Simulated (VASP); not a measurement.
Set up this calculation in VASP 6.6.1, as the native input.

| Item | Value |
| --- | --- |
| Task | single point |
| Functional | PBE |
| Potentials or basis | VASP PAW PBE potentials, release 64 (H, Mo_sv) |
| Cutoff | 520 eV |
| k mesh | 6 × 6 × 4 |
| Occupations | gaussian, width 0.1 eV |
| Spin | collinear spin |
| Starting moments | [0.0, 0.0, 1.0, 1.0, 1.0, 1.0, 1.0, 1.0] μB |
| Dipole correction | no |
| Further INCAR settings | ALGO = Normal; EDIFF = 1e-06; NBANDS = 57 |

The structure of Mo3H lies in POSCAR:

```
Mo3H
1.0
    4.9711000519      0.0000000000      0.0000000000
   -2.4855500260      4.3050989297      0.0000000000
    0.0000000000      0.0000000000      4.7210494286
H Mo
2 6
Direct
    0.3333333333      0.6666666667      0.2500000000
    0.6666666667      0.3333333333      0.7500000000
    0.6922973927      0.6922973927      0.0000000000
    0.6922973927      0.0000000000      0.5000000000
    0.0000000000      0.6922973927      0.5000000000
    0.3077026073      0.3077026073      0.5000000000
    0.3077026073      0.0000000000      0.0000000000
    0.0000000000      0.3077026073      0.0000000000
```

One way to write it, as run:

INCAR

```
PREC     = Accurate       # precision mode
ENCUT    = 520            # plane-wave cutoff, eV
EDIFF    = 1E-6           # SCF threshold, eV
ISMEAR   = 0              # smearing method
SIGMA    = 0.1            # smearing width, eV
LREAL    = False          # projectors in reciprocal space
LASPH    = True           # aspherical terms in the spheres
NELM     = 150            # most SCF steps
ALGO     = Normal         # electronic algorithm
ISIF     = 2              # what is computed and relaxed
LWAVE    = False          # write WAVECAR
LCHARG   = False          # write CHGCAR
ISPIN    = 2              # spin polarisation
MAGMOM   = 0 0 1 1 1 1 1 1 # initial moments
LORBIT   = 11             # projections on sites
LMAXMIX  = 4              # l up to which the mixer works
GGA      = PE             # functional
NBANDS   = 57             # bands
```

KPOINTS

```
regular mesh
0
Gamma
  6 6 4
```

Potentials or basis: VASP PAW PBE potentials, release 64 (H, Mo_sv).

Run with:

```bash
$ cat potpaw_PBE.64/H/POTCAR potpaw_PBE.64/Mo_sv/POTCAR > POTCAR
$ mpirun -np 1 vasp_std > vasp.out
```

Results of the run:

The pressure is 0.1 GPa, the largest force is 0.003 eV/Å and the band gap on the k mesh is zero (filled and empty bands overlap). The net moment is 0.00 μB per cell and the valence electrons inside the program's atomic spheres are H 0.55; Mo 12.48.

Wall time 5.5 min on 1 thread of Intel Xeon 8259CL, with other jobs on the host, peak memory 0.37 GiB.
